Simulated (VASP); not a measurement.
MgSi3N2, 6 atoms in the cell. Symmetry: Fmmm, No. 69, orthorhombic system. Conventional cell: a = 5.695 Å, b = 6.258 Å, c = 12.115 Å, α = 90.00°, β = 90.00°, γ = 90.00°. Within 3.9 Å of Mg (site symmetry mmm) lie 14 Si at 2.85 to 3.85 Å and 4 N at 3.35 Å. Within 2.3 Å of Si (site symmetry mm2) lie 2 N at 1.62 Å and 1 Si at 2.25 Å. Si (site symmetry mmm) has 2 Si at 2.25 Å and 2 Mg at 2.85 Å within 3.0 Å. N (site symmetry 2/m) has 2 Si at 1.62 Å within 2.2 Å. The cell was generated, and may not be a known phase.

- Program: VASP 6.6.1
- Task: single point
- Functional: PBE
- Potentials or basis: VASP PAW PBE potentials, release 64 (Mg, Si, N)
- Cutoff: 520 eV
- k mesh: 4 × 4 × 4
- Occupations: gaussian, width 0.1 eV
- Spin: collinear spin, ferromagnetic start
- Starting moments: [0.0, 0.0, 0.0, 0.0, 1.0, 1.0] μB
- Dipole correction: no
- Further INCAR settings: ALGO = Normal; EDIFF = 1e-06; NBANDS = 25

Potentials or basis: VASP PAW PBE potentials, release 64 (Mg, Si, N).

Command:

```bash
$ cat potpaw_PBE.64/Mg/POTCAR potpaw_PBE.64/Si/POTCAR potpaw_PBE.64/N/POTCAR > POTCAR
$ mpirun -np 1 vasp_std > vasp.out
```

Hardware: 1 thread of Intel(R) Xeon(R) 6975P-C (Granite Rapids) (shared host).

Problem. Estimate the wall time of this run.

Solution. Wall time 77 s on 1 thread of Intel(R) Xeon(R) 6975P-C (Granite Rapids), on a shared host, peak memory 0.38 GiB. Counts: scf iterations 15, k points 18.
